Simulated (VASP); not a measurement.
## Ta2F: single point with PBE

Crystal: Ta2F.

```
Ta F
1.0
     3.20024    0.00000    0.00000
    -1.60012    2.77149    0.00000
     0.00000    0.00000    5.80072
Ta F
2 1
Direct
  0.33333 0.66667 0.83810
  0.66667 0.33333 0.16190
  0.00000 0.00000 0.50000
```

The cell was generated, and may not be a known phase.

```
Program                : VASP 6.6.1
Task                   : single point
Functional             : PBE
Potentials or basis    : VASP PAW PBE potentials, release 64 (Ta_pv, F)
Cutoff                 : 600 eV
k mesh                 : 7 × 7 × 4
Occupations            : gaussian, width 0.2 eV
Spin                   : no spin polarisation
Dipole correction      : no
Further INCAR settings : ALGO = Normal; EDIFF = 1e-06; NBANDS = 22
```

The pressure is -0.5 GPa and the largest force is 0.026 eV/Å. The band gap on the k mesh is zero (an odd number of electrons rules out a gap without spin polarisation).

Forces in eV/Å, atoms in the order of the input:
```
Ta   0.000  0.000  0.026
Ta   0.000  0.000 -0.026
F    0.000  0.000  0.000
```

Levels at points of the mesh, in eV from the Fermi level:
```
           k point  band 12  band 13  band 14  band 15  band 16  band 17  band 18  band 19
(0.00, 0.00, 0.00)    -3.60    -0.51    -0.51    -0.47    -0.47     0.90     3.00     3.00
(0.00, 0.00, 0.50)    -4.30    -0.56    -0.56    -0.27    -0.27    -0.07     2.61     3.21
```

It took 39 s on 1 thread of Intel Xeon 8481C, on a shared host, peak memory 0.2 GiB.

Caveat: spin-orbit coupling is left out, which moves the levels of the heavy elements.
